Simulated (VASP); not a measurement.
# GePt (Pnma) in VASP: single point with r2SCAN

Aim: the single point of GePt with r2SCAN.

Everything below comes from runs of VASP 6.6.1. Logs are shortened: lines on timing, memory, paths and dates and some standing lists are left out, and cuts for length are marked.

## 1. The cell of the first run

Symmetry: Pnma, No. 62, orthorhombic system. The conventional cell has a = 5.699 Å, b = 3.659 Å, c = 6.050 Å, α = 90.00°, β = 90.00°, γ = 90.00°. Ge (site symmetry m) has 6 Pt at 2.47 to 2.64 Å and 2 Ge at 2.97 Å within 3.3 Å. Pt (site symmetry m) has 6 Ge at 2.47 to 2.64 Å and 4 Pt at 2.94 to 2.95 Å within 3.3 Å.

## 2. Single point, r2SCAN (15.77 Å³/atom)

POSCAR

```
GePt
1.0
    5.6994192521      0.0000000000      0.0000000000
    0.0000000000      3.6593289708      0.0000000000
    0.0000000000      0.0000000000      6.0500004033
Ge Pt
4 4
Direct
    0.1839942392      0.2500000000      0.5864159482
    0.3160057608      0.7500000000      0.0864159482
    0.6839942392      0.2500000000      0.9135840518
    0.8160057608      0.7500000000      0.4135840518
    1.0012043733      0.2500000000      0.1915809908
    0.4987956267      0.7500000000      0.6915809908
    0.5012043733      0.2500000000      0.3084190092
   -0.0012043733      0.7500000000      0.8084190092
```

INCAR.step1

```
PREC = Accurate
ENCUT = 520
ISMEAR = 0
SIGMA = 0.05
LREAL = False
LASPH = True
NELM = 80
NBANDS = 58
GGA = PE
ALGO = Normal
EDIFF = 1E-4
LWAVE = True
LCHARG = False
KPAR = 4
```

INCAR.step2

```
PREC = Accurate
ENCUT = 520
EDIFF = 1E-6
ISMEAR = 0
SIGMA = 0.05
LREAL = False
LASPH = True
NELM = 80
ALGO = Normal
ISIF = 2
LWAVE = False
LCHARG = False
METAGGA = R2SCAN
LMIXTAU = True
NBANDS = 58
ISTART = 1
KPAR = 4
```

KPOINTS

```
regular mesh
0
Gamma
  6 10 6
```

Potentials or basis: VASP PAW PBE potentials, release 64 (Ge_d, Pt).

The run is started by

```bash
$ cat potpaw_PBE.64/Ge_d/POTCAR potpaw_PBE.64/Pt/POTCAR > POTCAR
$ cp INCAR.step1 INCAR
$ mpirun -np 4 vasp_std > vasp.out
$ cp INCAR.step2 INCAR
$ mpirun -np 4 vasp_std > vasp.out
```

OUTCAR:

```text
PREC = Accurate
   ENCUT = 520
   EDIFF = 1E-6
   ISMEAR = 0
   LREAL = False
   LASPH = True
   NELM = 80
   ISIF = 2
   METAGGA = R2SCAN
   ISTART = 1

 ion  position               nearest neighbor table
   1  0.184  0.250  0.586-   7 2.47   8 2.50   8 2.50   5 2.61   6 2.64   6 2.64
   2  0.316  0.750  0.086-   8 2.47   7 2.50   7 2.50   6 2.61   5 2.64   5 2.64
   3  0.684  0.250  0.914-   5 2.47   6 2.50   6 2.50   7 2.61   8 2.64   8 2.64
   4  0.816  0.750  0.414-   6 2.47   5 2.50   5 2.50   8 2.61   7 2.64   7 2.64
   5  0.001  0.250  0.192-   3 2.47   4 2.50   4 2.50   1 2.61   2 2.64   2 2.64   7 2.94   7 2.94
                             8 2.95   8 2.95
   6  0.499  0.750  0.692-   4 2.47   3 2.50   3 2.50   2 2.61   1 2.64   1 2.64   8 2.94   8 2.94
                             7 2.95   7 2.95
   7  0.501  0.250  0.308-   1 2.47   2 2.50   2 2.50   3 2.61   4 2.64   4 2.64   5 2.94   5 2.94
                             6 2.95   6 2.95
   8  0.999  0.750  0.808-   2 2.47   1 2.50   1 2.50   4 2.61   3 2.64   3 2.64   6 2.94   6 2.94
                             5 2.95   5 2.95

  LATTYP: Found a simple orthorhombic cell.
 ALAT       =     3.6593289708
 B/A-ratio  =     1.5575039297
 C/A-ratio  =     1.6533086945

  Lattice vectors:

 A1 = (   0.0000000000,  -3.6593289708,   0.0000000000)
 A2 = (   5.6994192521,   0.0000000000,   0.0000000000)
 A3 = (   0.0000000000,   0.0000000000,   6.0500004033)

Analysis of symmetry for initial positions (statically):
=====================================================================
 Subroutine PRICEL returns:
 Original cell was already a primitive cell.

 Routine SETGRP: Setting up the symmetry group for a
 simple orthorhombic supercell.

 Subroutine GETGRP returns: Found  8 space group operations
 (whereof  2 operations were pure point group operations)
 out of a pool of  8 trial point group operations.

The static configuration has the point symmetry S_2 .
 The point group associated with its full space group is D_2h.

Analysis of symmetry for dynamics (positions and initial velocities):
=====================================================================
 Subroutine PRICEL returns:
 Original cell was already a primitive cell.

 Routine SETGRP: Setting up the symmetry group for a
 simple orthorhombic supercell.

 Subroutine GETGRP returns: Found  8 space group operations
[... 107 lines left out ...]
   PREC   = accura    normal or accurate (medium, high low for compatibility)
   ISTART =      1    job   : 0-new  1-cont  2-samecut
   ICHARG =      0    charge: 1-file 2-atom 10-const
   ISPIN  =      1    spin polarized calculation?
   LNONCOLLINEAR =      F non collinear calculations
   LSORBIT =      F    spin-orbit coupling
   LASPH  =      T    aspherical Exc in radial PAW
   ENCUT  =  520.0 eV  38.22 Ry    6.18 a.u.  10.60  6.80 11.25*2*pi/ulx,y,z
   NELM   =     80;   NELMIN=  2; NELMDL=  0     # of ELM steps
   EDIFF  = 0.1E-05   stopping-criterion for ELM
   LREAL  =      F    real-space projection
[... 7 lines left out ...]
   TEBEG  =    0.0;   TEEND  =   0.0 temperature during run
   PSTRESS=    0.0 pullay stress
   NELECT =      96.0000    total number of electrons
   NUPDOWN=      -1.0000    fix difference up-down
   EMIN   =  10.00;   EMAX   =-10.00  energy-range for DOS
   EFERMI =   0.00;   METHOD = LEGACY
   ISMEAR =     0;   SIGMA  =   0.05  broadening in eV -4-tet -1-fermi 0-gaus
   EFERMI_NEDOS =   21; number of points for ismear=-14 and -15
   IALGO  =     38    algorithm
   IMIX   =      4    mixing-type and parameters
     AMIX     =   0.40;   BMIX     =  1.00
     AMIX_MAG =   1.60;   BMIX_MAG =  1.00
  volume/ion in A,a.u.               =      15.77       106.44
  Fermi-wavevector in a.u.,A,eV,Ry     =   1.494524  2.824240 30.389981  2.233601
  Thomas-Fermi vector in A             =   2.606785
   LORBIT       =      0    0 simple, 1 ext, 2 COOP (PROOUT), +10 PAW based schemes
   METAGGA = R2SCAN    functional components
   LHFCALC =     F    Hartree Fock is set to
   AEXX    =    0.0000 exact exchange contribution
   IVDW    =     0    specifies the selected vdW correction
   LEPSILON=     F    determine dielectric tensor
   LRPA    =     F    only Hartree local field effects (RPA)
 non-spin polarized calculation
 Gauss-broadening in eV      SIGMA  =   0.05
  energy-cutoff  :      520.00
  volume of cell :      126.18
 maximum number of plane-waves:      3419
   NGX = 21   NGY = 13   NGZ = 23

 number of electron      96.0000060 magnetization

 Free energy of the ion-electron system (eV)
  ---------------------------------------------------
  ext. energy  EPLUGINS =         0.00000000
  ---------------------------------------------------
  free energy    TOTEN  =      -265.21390230 eV

  energy without entropy =     -265.21151865  energy(sigma->0) =     -265.21271048

 E-fermi :  10.1147     XC(G=0): -13.7767

 val. band max:       10.1073557736   @ k =   0.3333   0.3000   0.1667
 cond. band min:      10.1152849385   @ k =   0.1667   0.5000   0.0000
 fundamental gap:      0.0079291649
 Fermi energy:        10.1146626685

 k-point     1 :       0.0000    0.0000    0.0000
  band No.  band energies     occupation
      1     -15.9937      2.00000
      2     -15.9861      2.00000
      3     -15.9815      2.00000
      4     -15.9777      2.00000
      5     -15.9640      2.00000
      6     -15.9461      2.00000
[... 1453 lines left out ...]
     57      16.8793      0.00000
     58      16.8793      0.00000

 [... further k-points ...]
[... 5 lines left out ...]
  --------------------------------------------------------------------------------------
  -------------------------------------------------------------------------------------
  Total        5.8040849      5.7836878      5.8083271     -0.0000000      0.0000000      0.0000000
  in kB       73.6981993     73.4392045     73.7520646     -0.0000000      0.0000000      0.0000000
  external PRESSURE =      73.6298228 kB  Pullay stress =       0.0000000 kB

 VOLUME and BASIS-vectors are now :
 -----------------------------------------------------------------------------
  energy-cutoff  :      520.00
  volume of cell :      126.18
      direct lattice vectors                 reciprocal lattice vectors
     5.699419252  0.000000000  0.000000000     0.175456473  0.000000000  0.000000000
     0.000000000  3.659328971  0.000000000     0.000000000  0.273274146  0.000000000
     0.000000000  0.000000000  6.050000403     0.000000000  0.000000000  0.165289245

 POSITION                                       TOTAL-FORCE (eV/Angst)
 -----------------------------------------------------------------------------------
      1.04866      0.91483      3.54782        -0.015193     -0.000000      0.000141
      1.80105      2.74450      0.52282         0.015193      0.000000      0.000141
      3.89837      0.91483      5.52718        -0.015193     -0.000000     -0.000141
      4.65076      2.74450      2.50218         0.015193      0.000000     -0.000141
      0.00686      0.91483      1.15907         0.010632     -0.000000      0.005672
      2.84285      2.74450      4.18407        -0.010632     -0.000000      0.005672
      2.85657      0.91483      1.86594         0.010632      0.000000     -0.005672
      5.69256      2.74450      4.89094        -0.010632      0.000000     -0.005672
 -----------------------------------------------------------------------------------
    total drift:                                0.000000      0.000000     -0.000000

  FREE ENERGIE OF THE ION-ELECTRON SYSTEM (eV)
  ---------------------------------------------------
  free  energy   TOTEN  =      -265.2139022969 eV

  energy  without entropy=     -265.2115186533  energy(sigma->0) =     -265.21271048
```

OUTCAR.step1:

```text
PREC = Accurate
   ENCUT = 520
   ISMEAR = 0
   LREAL = False
   LASPH = True
[... 1715 lines left out ...]
      0.00686      0.91483      1.15907         0.114766     -0.000000     -0.099294
      2.84285      2.74450      4.18407        -0.114766     -0.000000     -0.099294
      2.85657      0.91483      1.86594         0.114766      0.000000      0.099294
      5.69256      2.74450      4.89094        -0.114766      0.000000      0.099294
 -----------------------------------------------------------------------------------
    total drift:                                0.000000      0.000000     -0.000000

  FREE ENERGIE OF THE ION-ELECTRON SYSTEM (eV)
  ---------------------------------------------------
  free  energy   TOTEN  =       -45.8678537878 eV

  energy  without entropy=      -45.8649867795  energy(sigma->0) =      -45.86642028
```

Run time: 16 min. Hardware: 4 MPI ranks of Oxide Virtual Turin-like, shared host; peak memory 0.6 GiB.

Results:

| Property | Result |
| --- | --- |
| Free energy | -265.2139 eV |
| Pressure | 7.4 GPa |
| Largest force | 0.015 eV/Å |
| Band gap on the k mesh | zero (bands 48 and 49 overlap by 1.45 eV) |

Forces in eV/Å, atoms in the order of the input:
```
Ge  -0.015  0.000  0.000
Ge   0.015  0.000  0.000
Ge  -0.015  0.000  0.000
Ge   0.015  0.000  0.000
Pt   0.011  0.000  0.006
Pt  -0.011  0.000  0.006
Pt   0.011  0.000 -0.006
Pt  -0.011  0.000 -0.006
```

Caveat: the cell stands under pressure; the PAW data sets were made with another functional, which shifts forces and pressure a little; spin-orbit coupling is left out, which moves the levels of the heavy elements.
